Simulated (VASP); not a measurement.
## Fe4Si: single point with PBEsol

Fe4Si:

```
Fe Si
1.0
     0.00000    2.02761    9.46634
     1.52190    0.00000    9.46634
     1.52190    2.02761    0.00000
Fe Si
4 1
Direct
  0.59407 0.59407 0.40593
  0.19797 0.19797 0.80203
  0.80203 0.80203 0.19797
  0.40593 0.40593 0.59407
  0.00000 0.00000 0.00000
```

| Quantity | Value |
| --- | --- |
| Program | VASP 6.6.1 |
| Task | single point |
| Functional | PBEsol |
| Potentials or basis | VASP PAW PBE potentials, release 64 (Fe, Si) |
| Cutoff | 520 eV |
| k mesh | 9 × 9 × 9 |
| Occupations | fermi-dirac, width 0.05 eV |
| Spin | collinear spin, ferromagnetic start |
| Starting moments | [3.75, 3.75, 3.75, 3.75, 0.0] μB |
| Fixed moment | 15 μB |

The pressure is 33.0 GPa. The largest force is 1.708 eV/Å, the net moment is 15.00 μB per cell and the site moments are Fe +3.40, +3.50 (each value once); Si +0.29 μB. The valence electrons inside the program's atomic spheres are Fe 7.27, 7.11 (each value once); Si 1.74.

Forces on the atoms (eV/Å):
```
Fe   0.000  0.000  1.708
Fe   0.000  0.000 -0.053
Fe   0.000  0.000  0.053
Fe   0.000  0.000 -1.708
Si   0.000  0.000  0.000
```

Stress tensor (GPa, compression positive):
```
36.65  0.00  0.00
 0.00 21.49  0.00
 0.00  0.00 40.88
```

Run time: 25 min on 1 thread of Intel(R) Xeon(R) Processor (Emerald Rapids), with other jobs on the host, peak memory 0.59 GiB.

Caveat: the stress differs along the axes, from 21 to 41 GPa; the PAW data sets were made with another functional, which shifts forces and pressure a little; the total moment is fixed, so each spin has its own Fermi level and the state may be an excited one.
